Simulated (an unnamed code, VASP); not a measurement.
One calculation of NbAg3, two programs

File POSCAR:

```
NbAg3
1.0
    0.0000000000      4.1177915800      0.0000000000
    4.1177915800      0.0000000000      0.0000000000
    2.0588957900      2.0588957900     -4.1810765300
Ag Nb
3 1
Direct
    0.7500000000      0.2500000000      0.5000000000
    0.2500000000      0.7500000000      0.5000000000
    0.5000000000      0.5000000000      0.0000000000
    0.0000000000      0.0000000000      0.0000000000
```

INCAR.step1

```
SYSTEM = NbAg3
ALGO = Normal
EDIFF = 1E-4
ENCUT = 600
GGA = PE
ISMEAR = -1
LASPH = .TRUE.
LCHARG = .FALSE.
LDAU = .TRUE.
LDAUJ = 0 0
LDAUL = -1 2
LDAUTYPE = 2
LDAUU = 0 2.89
LMAXMIX = 4
LREAL = .FALSE.
LWAVE = .TRUE.
NELM = 150
PREC = Accurate
SIGMA = 0.1
```

Contents of INCAR.step2:

```
SYSTEM = NbAg3
ALGO = Normal
EDIFF = 1E-6
EDIFFG = -0.01
ENCUT = 600
IBRION = 2
ISIF = 3
ISMEAR = -1
ISTART = 1
LASPH = .TRUE.
LCHARG = .FALSE.
LDAU = .TRUE.
LDAUJ = 0 0
LDAUL = -1 2
LDAUPRINT = 1
LDAUTYPE = 2
LDAUU = 0 2.89
LMAXMIX = 4
LMIXTAU = .TRUE.
LREAL = .FALSE.
LWAVE = .FALSE.
METAGGA = R2SCAN
NELM = 150
NSW = 60
PREC = Accurate
SIGMA = 0.1
```

The input KPOINTS:

```
k-points
0
G
  5 5 5
  0 0 0
```

Input for the unnamed code:

```yaml
crystal:
  lattice:
    - [0.0, 4.11779158, 0.0]
    - [4.11779158, 0.0, 0.0]
    - [2.05889579, 2.05889579, -4.18107653]
  atoms:
    - { symbol: Ag, position: [0.75, 0.25, 0.5] }
    - { symbol: Ag, position: [0.25, 0.75, 0.5] }
    - { symbol: Ag, position: [0.5, 0.5, 0.0] }
    - { symbol: Nb, position: [0.0, 0.0, 0.0] }
  symmetry: { tolerance: 0.0003 }
kpoints:
  mp_grid: { grid: [5, 5, 5], shift: [0, 0, 0] }
magnetization:
  spin_polarized: false
scf:
  occupations: { method: fermi_dirac }
  mixing: { algorithm: anderson, beta: 0.3 }
hamiltonian:
  pseudopotentials: { kind: paw }
  xc: r2scan
  hubbard:
    projectors: all-electron-ortho-atomic
    sites: [{ species: Nb, l: d, u_eff: 2.89 }]
basis:
  ecutwfc: 500
output:
  forces: true
  stress: true
  eigenvalues: true
relax:
  max_steps: 40
  cell: {}
```

Alike in both runs: task relaxation of cell and atoms; functional r2SCAN; k mesh 5 × 5 × 5; no spin polarisation; Hubbard terms Nb d U = 2.89 eV.

```csv
,VASP,unnamed code
version,VASP 6.6.1,unnamed code
potentials or method,"VASP PAW PBE potentials, release 64 (Ag, Nb_sv), cutoff 600 eV",PAW plane waves
occupations,"fermi-dirac, width 0.1 eV",fermi-dirac
valence electrons in the cell,46,70
```

|  | VASP | unnamed code | unnamed code less VASP |
| --- | --- | --- | --- |
| gap on the k mesh at the Fermi level, each at its own relaxed structure (eV) | none | none | - |
| relaxed volume (Å³/atom) | 17.40 | 17.58 | +0.172 |
| relaxed length of the cell vector where the two differ most in proportion (Å) | 4.603 | 4.220 | -0.3830 |

VASP's potentials were made for PBE, not for r2SCAN. The programs project onto different local orbitals, so the same U acts differently, and such runs can settle in different states. A gap of «none» marks a metal or a gap that the smearing closes. VASP's potentials hold 46 valence electrons a cell and the unnamed code's 70, so a difference there can come from the potentials and not from the codes. The unnamed code's warnings: filled band counts differ across k points.

Time and hardware:

- unnamed code: 30 s of wall time on 1 thread of an AMD EPYC 9R45 (Zen 5), started by `dft run input.yaml --threads 1 --pin off --max-ram 2560MiB --backend cpu --events-out ev --progress --plain --runs-dir out`.

Each run was timed once on a shared host, so it is rough. The unnamed code's time covers its whole relaxation, of 6 steps. The unnamed code was a development build. These times show the scale of the cost.
